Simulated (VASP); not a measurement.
# Lu (P6_3/mmc) in VASP: a series of runs

Lu is run at these levels: PBE; tasks: single point, relaxation of cell and atoms.

Everything below comes from runs of VASP 6.6.1. Logs are shortened: lines on timing, memory, paths and dates and some standing lists are left out, and cuts for length are marked.

## 1. The cell of the first run

It takes space group P6_3/mmc (No. 194, hexagonal). Conventional cell: a = 3.507 Å, b = 3.507 Å, c = 5.461 Å, α = 90.00°, β = 90.00°, γ = 120.00°. Lu (site symmetry -6m2) has 12 Lu at 3.40 to 3.51 Å within 4.5 Å.

## 2. Single point, PBE

File INCAR:

```
SYSTEM = Lu
PREC = Accurate
ENCUT = 520
EDIFF = 1E-6
ISMEAR = 0
SIGMA = 0.1
LREAL = .False.
LASPH = .True.
NELM = 80
ALGO = Fast
ISIF = 2
LWAVE = .False.
LCHARG = .False.
GGA = PE
NBANDS = 32
```

File KPOINTS:

```
Automatic mesh
0
Gamma
  15 15 8
  0 0 0
```

File POSCAR:

```
Lu
1.0
    3.5070645291      0.0000000000      0.0000000000
   -1.7535322645      3.0372069749      0.0000000000
    0.0000000000      0.0000000000      5.4613317691
Lu
2
Direct
    0.3333333333      0.6666666667      0.2500000000
    0.6666666667      0.3333333333      0.7500000000
```

Potentials or basis: VASP PAW PBE potentials, release 64 (Lu).

Started as:

```bash
$ cat potpaw_PBE.64/Lu/POTCAR > POTCAR
$ mpirun -np 1 vasp_std > vasp.out
```

OUTCAR:

```text
SYSTEM = Lu
   PREC = Accurate
   ENCUT = 520
   EDIFF = 1E-6
   ISMEAR = 0
   LREAL = .False.
   LASPH = .True.
   NELM = 80
   ISIF = 2
   GGA = PE

 ion  position               nearest neighbor table
   1  0.333  0.667  0.250-   2 3.40   2 3.40   2 3.40   2 3.40   2 3.40   2 3.40
   2  0.667  0.333  0.750-   1 3.40   1 3.40   1 3.40   1 3.40   1 3.40   1 3.40

  LATTYP: Found a hexagonal cell.
 ALAT       =     3.5070645291
 C/A-ratio  =     1.5572373202

  Lattice vectors:

 A1 = (   3.5070645291,   0.0000000000,   0.0000000000)
 A2 = (  -1.7535322645,   3.0372069749,   0.0000000000)
 A3 = (   0.0000000000,   0.0000000000,   5.4613317691)

Analysis of symmetry for initial positions (statically):
=====================================================================
 Subroutine PRICEL returns:
 Original cell was already a primitive cell.

 Routine SETGRP: Setting up the symmetry group for a
 hexagonal supercell.

 Subroutine GETGRP returns: Found 24 space group operations
 (whereof 12 operations were pure point group operations)
 out of a pool of 24 trial point group operations.

The static configuration has the point symmetry D_3d.
 The point group associated with its full space group is D_6h.

Analysis of symmetry for dynamics (positions and initial velocities):
=====================================================================
 Subroutine PRICEL returns:
 Original cell was already a primitive cell.

 Routine SETGRP: Setting up the symmetry group for a
 hexagonal supercell.

 Subroutine GETGRP returns: Found 24 space group operations
 (whereof 12 operations were pure point group operations)
 out of a pool of 24 trial point group operations.

The dynamic configuration has the point symmetry D_3d.
 The point group associated with its full space group is D_6h.

 Subroutine INISYM returns: Found 24 space group operations
 (whereof 12 operations are pure point group operations),
 and found     1 'primitive' translations

----------------------------------------------------------------------------------------

                                     Primitive cell

  volume of cell :      58.1724

  direct lattice vectors                    reciprocal lattice vectors
     3.507064529  0.000000000  0.000000000     0.285138751  0.164624935  0.000000000
    -1.753532264  3.037206975  0.000000000     0.000000000  0.329249869  0.000000000
     0.000000000  0.000000000  5.461331769     0.000000000  0.000000000  0.183105521

  length of vectors
     3.507064529  3.507064529  5.461331769     0.329249869  0.329249869  0.183105521

  position of ions in fractional coordinates (direct lattice)
     0.333333333  0.666666667  0.250000000
     0.666666667  0.333333333  0.750000000

  ion indices of the primitive-cell ions
   primitive index   ion index
                 1           1
                 2           2

----------------------------------------------------------------------------------------

 KPOINTS: Automatic mesh

Automatic generation of k-mesh.
 Grid dimensions read from file:
 generate k-points for:   15   15    8

 Generating k-lattice:

  Cartesian coordinates                     Fractional coordinates (reciprocal lattice)
     0.019009250  0.010974996  0.000000000     0.066666667  0.000000000  0.000000000
     0.000000000  0.021949991  0.000000000     0.000000000  0.066666667  0.000000000
     0.000000000  0.000000000  0.022888190     0.000000000  0.000000000  0.125000000

  Length of vectors
     0.021949991  0.021949991  0.022888190

  Shift w.r.t. Gamma in fractional coordinates (k-lattice)
     0.000000000  0.000000000  0.000000000

 Subroutine IBZKPT returns following result:
 ===========================================

 Found    135 irreducible k-points:

 Following reciprocal coordinates:
            Coordinates               Weight
  0.000000  0.000000  0.000000      1.000000
  0.066667  0.000000  0.000000      6.000000
  0.133333  0.000000  0.000000      6.000000
  0.200000 -0.000000  0.000000      6.000000
  0.266667  0.000000  0.000000      6.000000
  0.333333 -0.000000  0.000000      6.000000
[... 16 lines left out ...]
  0.333333  0.200000  0.000000     12.000000
  0.400000  0.200000  0.000000      6.000000
 [... further k-points ...]
   k-points           NKPTS =    135   k-points in BZ     NKDIM =    135   number of bands    NBANDS=     32
   number of dos      NEDOS =    301   number of ions     NIONS =      2
   total plane-waves  NPLWV =  32928
   dimension x,y,z NGX =    28 NGY =   28 NGZ =   42
   dimension x,y,z NGXF=    56 NGYF=   56 NGZF=   84
   ions per type =               2
   NGX,Y,Z   is equivalent  to a cutoff of  13.27, 13.27, 12.79 a.u.
   NGXF,Y,Z  is equivalent  to a cutoff of  26.55, 26.55, 25.57 a.u.
 SYSTEM =  Lu
   PREC   = accura    normal or accurate (medium, high low for compatibility)
   ISTART =      0    job   : 0-new  1-cont  2-samecut
   ICHARG =      2    charge: 1-file 2-atom 10-const
   ISPIN  =      1    spin polarized calculation?
   LNONCOLLINEAR =      F non collinear calculations
   LSORBIT =      F    spin-orbit coupling
   LASPH  =      T    aspherical Exc in radial PAW
   ENCUT  =  520.0 eV  38.22 Ry    6.18 a.u.   6.52  6.52 10.15*2*pi/ulx,y,z
   NELM   =     80;   NELMIN=  2; NELMDL= -5     # of ELM steps
   EDIFF  = 0.1E-05   stopping-criterion for ELM
   LREAL  =      F    real-space projection
   EDIFFG = 0.1E-04   stopping-criterion for IOM
   NSW    =      0    number of steps for IOM
   IBRION =     -1    ionic relax: 0-MD 1-quasi-New 2-CG
   NFREE  =      0    steps in history (QN), initial steepest desc. (CG)
   ISIF   =      2    stress and relaxation
   ISYM   =      2    0-nonsym 1-usesym 2-fastsym
   POTIM  = 0.5000    time-step for ionic-motion
   TEBEG  =    0.0;   TEEND  =   0.0 temperature during run
   PSTRESS=    0.0 pullay stress
   NELECT =      50.0000    total number of electrons
   NUPDOWN=      -1.0000    fix difference up-down
   EMIN   =  10.00;   EMAX   =-10.00  energy-range for DOS
   EFERMI =   0.00;   METHOD = LEGACY
   ISMEAR =     0;   SIGMA  =   0.10  broadening in eV -4-tet -1-fermi 0-gaus
   EFERMI_NEDOS =   21; number of points for ismear=-14 and -15
   IALGO  =     68    algorithm
   IMIX   =      4    mixing-type and parameters
     AMIX     =   0.40;   BMIX     =  1.00
     AMIX_MAG =   1.60;   BMIX_MAG =  1.00
  volume/ion in A,a.u.               =      29.09       196.28
  Fermi-wavevector in a.u.,A,eV,Ry     =   1.556536  2.941427 32.964268  2.422805
  Thomas-Fermi vector in A             =   2.660318
   LORBIT       =      0    0 simple, 1 ext, 2 COOP (PROOUT), +10 PAW based schemes
   GGA     = PE    functional components
   LHFCALC =     F    Hartree Fock is set to
   AEXX    =    0.0000 exact exchange contribution
   IVDW    =     0    specifies the selected vdW correction
   LEPSILON=     F    determine dielectric tensor
   LRPA    =     F    only Hartree local field effects (RPA)
 non-spin polarized calculation
 RMM-DIIS sequential band-by-band and
 Gauss-broadening in eV      SIGMA  =   0.10
  energy-cutoff  :      520.00
  volume of cell :       58.17
 maximum number of plane-waves:      1604
 NGX is ok and might be reduce to    28

 number of electron      49.9999994 magnetization

 Free energy of the ion-electron system (eV)
  ---------------------------------------------------
  ext. energy  EPLUGINS =         0.00000000
  ---------------------------------------------------
  free energy    TOTEN  =        -9.04976856 eV

  energy without entropy =       -9.03234536  energy(sigma->0) =       -9.04105696

 E-fermi :   2.2207     XC(G=0): -10.6697

 val. band max:        2.2135443088   @ k =   0.4667   0.0667   0.3750
 cond. band min:       2.2250918705   @ k =   0.3333   0.1333   0.2500
 fundamental gap:      0.0115475617
 Fermi energy:         2.2207461317

 k-point     1 :       0.0000    0.0000    0.0000
  band No.  band energies     occupation
      1     -53.9620      2.00000
      2     -53.9256      2.00000
      3     -24.9112      2.00000
      4     -24.4811      2.00000
      5     -24.4810      2.00000
      6     -24.3944      2.00000
[... 24 lines left out ...]
     31       5.6562      0.00000
     32       5.6564      0.00000

 k-point     2 :       0.0667    0.0000    0.0000
  band No.  band energies     occupation
      1     -53.9610      2.00000
      2     -53.9253      2.00000
      3     -24.9040      2.00000
      4     -24.4951      2.00000
      5     -24.4860      2.00000
      6     -24.4094      2.00000
[... 24 lines left out ...]
     31       5.4961      0.00000
     32       5.5442      0.00000

 k-point     3 :       0.1333    0.0000    0.0000
  band No.  band energies     occupation
      1     -53.9580      2.00000
      2     -53.9244      2.00000
      3     -24.8831      2.00000
      4     -24.5347      2.00000
      5     -24.4996      2.00000
      6     -24.4511      2.00000
[... 24 lines left out ...]
     31       5.4417      0.00000
     32       5.5431      0.00000

 k-point     4 :       0.2000   -0.0000    0.0000
  band No.  band energies     occupation
      1     -53.9535      2.00000
      2     -53.9232      2.00000
      3     -24.8503      2.00000
      4     -24.5934      2.00000
      5     -24.5191      2.00000
      6     -24.5109      2.00000
[... 24 lines left out ...]
     31       5.8522      0.00000
     32       6.0033      0.00000

 k-point     5 :       0.2667    0.0000    0.0000
  band No.  band energies     occupation
      1     -53.9481      2.00000
      2     -53.9221      2.00000
      3     -24.8087      2.00000
      4     -24.6612      2.00000
      5     -24.5774      2.00000
      6     -24.5407      2.00000
[... 584 lines left out ...]
     31       6.9267      0.00000
     32       7.8467      0.00000

 k-point    22 :       0.2667    0.2000    0.0000
  band No.  band energies     occupation
      1     -53.9363      2.00000
      2     -53.9217      2.00000
      3     -24.7345      2.00000
      4     -24.7060      2.00000
      5     -24.6921      2.00000
      6     -24.5881      2.00000
[... 24 lines left out ...]
     31       7.3166      0.00000
     32       8.5429      0.00000

 k-point    23 :       0.3333    0.2000    0.0000
  band No.  band energies     occupation
      1     -53.9323      2.00000
      2     -53.9225      2.00000
      3     -24.7654      2.00000
      4     -24.6902      2.00000
      5     -24.6657      2.00000
      6     -24.6223      2.00000
[... 24 lines left out ...]
     31       7.5979      0.00000
     32       8.6418      0.00000

 k-point    24 :       0.4000    0.2000    0.0000
  band No.  band energies     occupation
      1     -53.9306      2.00000
      2     -53.9231      2.00000
      3     -24.7762      2.00000
      4     -24.6841      2.00000
      5     -24.6460      2.00000
      6     -24.6402      2.00000
[... 24 lines left out ...]
     31       7.7532      0.00000
     32       8.4984      0.00000

 [... further k-points ...]

------------------------ aborting loop because EDIFF is reached ----------------------------------------

  FORCE on cell =-STRESS in cart. coord.  units (eV):
  Direction    XX          YY          ZZ          XY          YZ          ZX
  --------------------------------------------------------------------------------------
  -------------------------------------------------------------------------------------
  Total       -0.0141684     -0.0141684     -0.0086483     -0.0000000      0.0000000      0.0000000
  in kB       -0.3902243     -0.3902243     -0.2381898     -0.0000000      0.0000000      0.0000000
  external PRESSURE =      -0.3395461 kB  Pullay stress =       0.0000000 kB

 VOLUME and BASIS-vectors are now :
 -----------------------------------------------------------------------------
  energy-cutoff  :      520.00
  volume of cell :       58.17
      direct lattice vectors                 reciprocal lattice vectors
     3.507064529  0.000000000  0.000000000     0.285138751  0.164624935  0.000000000
    -1.753532264  3.037206975  0.000000000     0.000000000  0.329249869  0.000000000
     0.000000000  0.000000000  5.461331769     0.000000000  0.000000000  0.183105521

 POSITION                                       TOTAL-FORCE (eV/Angst)
 -----------------------------------------------------------------------------------
     -0.00000      2.02480      1.36533        -0.000000     -0.000000      0.000000
      1.75353      1.01240      4.09600         0.000000      0.000000      0.000000
 -----------------------------------------------------------------------------------
    total drift:                                0.000000     -0.000000      0.000000

  FREE ENERGIE OF THE ION-ELECTRON SYSTEM (eV)
  ---------------------------------------------------
  free  energy   TOTEN  =        -9.0497685588 eV

  energy  without entropy=       -9.0323453624  energy(sigma->0) =       -9.04105696
```

Wall time 4.7 min (1 thread of Intel Xeon 6975P-C (Granite Rapids), shared host); peak memory 0.35 GiB.

Results:

| Quantity | Value |
| --- | --- |
| Free energy | -9.0498 eV |
| Pressure | 0.0 GPa |
| Band gap on the k mesh | zero (bands 25 and 26 overlap by 1.87 eV) |

Caveat: spin-orbit coupling is left out, which moves the levels of the heavy elements.

(Part 1 of 2 ends here.)

The gap in the log of VASP goes by the Fermi energy; the results here count the filled bands.